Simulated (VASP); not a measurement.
A run of VASP 6.6.1 is set up as follows.

Contents of INCAR:

```
SYSTEM = Ga2SeS2
  PREC = Accurate
  ENCUT = 520
  EDIFF = 1E-7
  ISMEAR = 0
  SIGMA = 0.1
  LREAL = .FALSE.
  LASPH = .TRUE.
  NELM = 80
  ALGO = Normal
  ISIF = 2
  LWAVE = .FALSE.
  LCHARG = .FALSE.
  GGA = PE
  NBANDS = 30
```

File KPOINTS:

```
Automatic mesh
0
G
  6 6 6
  0 0 0
```

POSCAR

```
Ga2SeS2
1.0
   -1.8632689507      1.8632689507      7.6238246081
    1.8632689507     -1.8632689507      7.6238246081
    1.8632689507      1.8632689507     -7.6238246081
Ga Se S
2 1 2
Direct
    0.1620746085      0.1620746085      0.0000000000
    0.8379253915      0.8379253915      0.0000000000
    0.5000000000      0.5000000000      0.0000000000
    0.6649616426      0.6649616426      0.0000000000
    0.3350383574      0.3350383574      0.0000000000
```

Potentials or basis: VASP PAW PBE potentials, release 64 (Ga_d, Se, S).

The run is started by

```sh
$ cat potpaw_PBE.64/Ga_d/POTCAR potpaw_PBE.64/Se/POTCAR potpaw_PBE.64/S/POTCAR > POTCAR
$ mpirun -np 1 vasp_std > vasp.out
```

Task: Estimate the largest force.

Result: 0.039 eV/Å.

Task: What does it give for the pressure?

Result: 0.2 GPa.

Task: Predict the band gap on the k mesh.

Result: Zero (bands 22 and 23 overlap by 2.69 eV).

Forces on the atoms (eV/Å):
```
Ga   0.000  0.000 -0.018
Ga   0.000  0.000  0.018
Se   0.000  0.000  0.000
S    0.000  0.000 -0.039
S    0.000  0.000  0.039
```

The PBE single point behind this (5 atoms in its input) took 10 min of wall time on one MPI rank of Intel Xeon 8259CL. The host was shared with other jobs.
